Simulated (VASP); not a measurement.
Here is a VASP 6.6.1 calculation.

File INCAR:

```
SYSTEM = InSb
PREC = Accurate ; ENCUT = 500
EDIFF = 1E-6 ; ISMEAR = 0
SIGMA = 0.1 ; LREAL = .FALSE.
LASPH = .TRUE. ; NELM = 120
ALGO = Normal ; ISIF = 2
LWAVE = .FALSE. ; LCHARG = .FALSE.
GGA = PE ; IVDW = 12
NBANDS = 16 ; ISYM = 0
GGA_COMPAT = .FALSE.
```

File KPOINTS:

```
Automatic mesh
0
Gamma
  4 4 4
  0 0 0.5
```

The input POSCAR:

```
InSb
1.0
    0.0000000000      3.3166107078      3.3166107078
    3.3166107078      0.0000000000      3.3166107078
    3.3166107078      3.3166107078      0.0000000000
In Sb
1 1
Direct
    0.0000000000      0.0000000000      0.0000000000
    0.2500000000      0.2500000000      0.2500000000
```

Potentials or basis: VASP PAW PBE potentials, release 64 (In_d, Sb).

Run with:

```console
$ cat potpaw_PBE.64/In_d/POTCAR potpaw_PBE.64/Sb/POTCAR > POTCAR
$ mpirun -np 1 vasp_std > vasp.out
```

Question: Predict the band gap on the k mesh.

Answer: 0.69 eV (least direct gap 0.91 eV).

Question: Estimate the dispersion energy per atom.

Answer: -0.307 eV.

Caveat: three body term missing; semilocal functionals underestimate gaps, and a narrow one can read as zero; spin-orbit coupling is left out, which moves the levels of the heavy elements; a shifted mesh leaves out Γ, where band edges can lie. A k mesh can miss the band edges.

Cost: the PBE+D3(BJ) single point behind this (2 atoms in its input) took 3.5 min of wall time on one MPI rank of Intel Xeon 8259CL. The host was shared, so the time is rough.
